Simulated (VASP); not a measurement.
Set up this calculation in VASP 6.6.1, as the native input.

- Task: single point
- Functional: HSE06
- Potentials or basis: VASP PAW PBE potentials, release 64 (Na_pv, Cd, Br)
- Cutoff: 400 eV
- k mesh: 2 × 2 × 2
- Occupations: gaussian, width 0.01 eV
- Spin: no spin polarisation
- Dipole correction: no
- Grid for exact exchange (PRECFOCK): Normal
- Further INCAR settings: ALGO = Normal; EDIFF = 1e-06; NBANDS = 28
- Share of exact exchange: 0.25
- Screening parameter: 0.2079 1/Å

The system is NaCdBr3.

```
CELL_PARAMETERS angstrom
5.46407 0.00000 0.00000
0.00000 5.46407 0.00000
0.00000 0.00000 5.46407
ATOMIC_POSITIONS crystal
Na 0.00000 0.00000 0.00000
Cd 0.50000 0.50000 0.50000
Br 0.50000 0.50000 0.00000
Br 0.50000 0.00000 0.50000
Br 0.00000 0.50000 0.50000
```

These files were run (other wordings do the same):

POSCAR

```
NaCdBr3
1.0
    5.4640720765      0.0000000000      0.0000000000
    0.0000000000      5.4640720765      0.0000000000
    0.0000000000      0.0000000000      5.4640720765
Na Cd Br
1 1 3
Direct
    0.0000000000      0.0000000000      0.0000000000
    0.5000000000      0.5000000000      0.5000000000
    0.5000000000      0.5000000000      0.0000000000
    0.5000000000      0.0000000000      0.5000000000
    0.0000000000      0.5000000000      0.5000000000
```

INCAR.step1

```
SYSTEM = NaCdBr3
PREC = Accurate
ENCUT = 400
EDIFF = 1E-5
ISMEAR = 0
SIGMA = 0.01
LREAL = .FALSE.
LASPH = .TRUE.
NELM = 120
ALGO = Normal
ISIF = 2
LWAVE = .TRUE.
NBANDS = 28
GGA = PE
GGA_COMPAT = .FALSE.
```

INCAR.step2

```
SYSTEM = NaCdBr3
PREC = Accurate
ENCUT = 400
EDIFF = 1E-6
ISMEAR = 0
SIGMA = 0.01
LREAL = .FALSE.
LASPH = .TRUE.
NELM = 120
ALGO = Normal
ISIF = 2
LWAVE = .FALSE.
LCHARG = .TRUE.
GGA = PE
LHFCALC = .TRUE.
HFSCREEN = 0.2079
PRECFOCK = Normal
LELF = .TRUE.
LVHAR = .TRUE.
NBANDS = 28
ISTART = 1
GGA_COMPAT = .FALSE.
```

KPOINTS

```
Automatic mesh
0
G
  2 2 2
  0 0 0
```

Potentials or basis: VASP PAW PBE potentials, release 64 (Na_pv, Cd, Br).

Command:

```bash
$ cat potpaw_PBE.64/Na_pv/POTCAR potpaw_PBE.64/Cd/POTCAR potpaw_PBE.64/Br/POTCAR > POTCAR
$ cp INCAR.step1 INCAR
$ mpirun -np 1 vasp_std > vasp.out
$ cp INCAR.step2 INCAR
$ mpirun -np 1 vasp_std > vasp.out
```

It gave:

The pressure is 0.2 GPa and the band gap on the k mesh is 1.97 eV (least direct gap 2.59 eV).

Caveat: the k points lie up to 0.57 Å⁻¹ apart; the PAW data sets were made with another functional, which shifts forces and pressure a little.

It took 6.2 min on 1 thread of Intel(R) Xeon(R) Processor (Emerald Rapids), with other jobs on the host, peak memory 0.33 GiB.
